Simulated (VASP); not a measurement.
Here is a VASP 6.6.1 calculation.

The input INCAR:

```
PREC = Accurate ; ENCUT = 600
EDIFF = 1E-6 ; ISMEAR = 0
SIGMA = 0.05 ; LREAL = False
LASPH = True ; NELM = 200
ALGO = Normal ; ISIF = 2
LWAVE = False ; LCHARG = False
LMAXMIX = 4 ; LDAU = True
LDAUTYPE = 2 ; LDAUL = 2 -1
LDAUU = 4 0 ; LDAUJ = 0 0
LDAUPRINT = 1 ; GGA = PE
NBANDS = 37 ; GGA_COMPAT = False
```

KPOINTS

```
Automatic mesh
0
Gamma
  8 8 8
```

The input POSCAR:

```
Cu2O
1.0
    4.1483623725      0.0000000000      0.0000000000
    0.0000000000      4.1483623725      0.0000000000
    0.0000000000      0.0000000000      4.9763755021
Cu O
4 2
Direct
    0.2500000000      0.2500000000      0.2500000000
    0.2500000000      0.7500000000      0.7500000000
    0.7500000000      0.7500000000      0.2500000000
    0.7500000000      0.2500000000      0.7500000000
    0.0000000000      0.0000000000      0.0000000000
    0.5000000000      0.5000000000      0.5000000000
```

Potentials or basis: VASP PAW PBE potentials, release 64 (Cu, O).

Run with:

```bash
$ cat potpaw_PBE.64/Cu/POTCAR potpaw_PBE.64/O/POTCAR > POTCAR
$ mpirun -np 1 vasp_std > vasp.out
```

Estimate the pressure.

-7.7 GPa.

Estimate the band gap on the k mesh.

0.28 eV.

Stress tensor (GPa, compression positive):
```
 -6.22   0.00   0.00
  0.00  -6.22   0.00
  0.00   0.00 -10.68
```

Caveat: the cell stands under tension; semilocal functionals underestimate gaps, and a narrow one can read as zero. A k mesh can miss the band edges.

Cost: the PBE+U single point behind this (6 atoms in its input) took 4.8 min (wall time) on one MPI rank of Intel Xeon 8259CL. The host was shared with other jobs.
